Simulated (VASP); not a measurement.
Set up this calculation in VASP 6.6.1, as the native input.

```
Task                   : single point
Functional             : LDA
Potentials or basis    : VASP PAW LDA potentials, release 64 (Si)
Cutoff                 : 500 eV
k mesh                 : 17 × 17 × 17
Occupations            : fermi-dirac, width 0.05 eV
Spin                   : no spin polarisation
Dipole correction      : no
Further INCAR settings : ALGO = Normal; EDIFF = 1e-06; NBANDS = 8
```

The structure of Si lies in POSCAR:

```
Si
1.0
   -1.6431841500      1.6431841500      1.3203300000
    1.6431841500     -1.6431841500      1.3203300000
    1.6106458500      1.6106458500     -1.3203300000
Si
1
Direct
    0.0000000000      0.0000000000      0.0000000000
```

The input as run:

INCAR

```
SYSTEM = Si
PREC     = Accurate       ! precision mode
ENCUT    = 500            ! plane-wave cutoff, eV
EDIFF    = 1E-6           ! SCF threshold, eV
ISMEAR   = -1             ! smearing method
SIGMA    = 0.05           ! smearing width, eV
LREAL    = .FALSE.        ! projectors in reciprocal space
LASPH    = .TRUE.         ! aspherical terms in the spheres
NELM     = 120            ! most SCF steps
ALGO     = Normal         ! electronic algorithm
ISIF     = 2              ! what is computed and relaxed
LWAVE    = .FALSE.        ! write WAVECAR
LCHARG   = .TRUE.         ! write CHGCAR
LELF     = .TRUE.         ! ELF
LVHAR    = .TRUE.       
NBANDS   = 8              ! bands
GGA_COMPAT= .FALSE.
```

KPOINTS

```
Automatic mesh
0
G
  17 17 17
  0 0 0
```

Potentials or basis: VASP PAW LDA potentials, release 64 (Si).

Command:

```bash
$ cat potpaw_LDA.64/Si/POTCAR > POTCAR
$ mpirun -np 1 vasp_std > vasp.out
```

Results of the run:

```yaml
Pressure: -0.1 GPa
Band_gap_on_the_k_mesh: zero (bands 2 and 3 overlap by 13.03 eV)
```

Run time: 82 s on 1 thread of Intel Xeon 8481C, on a shared host, peak memory 0.17 GiB.
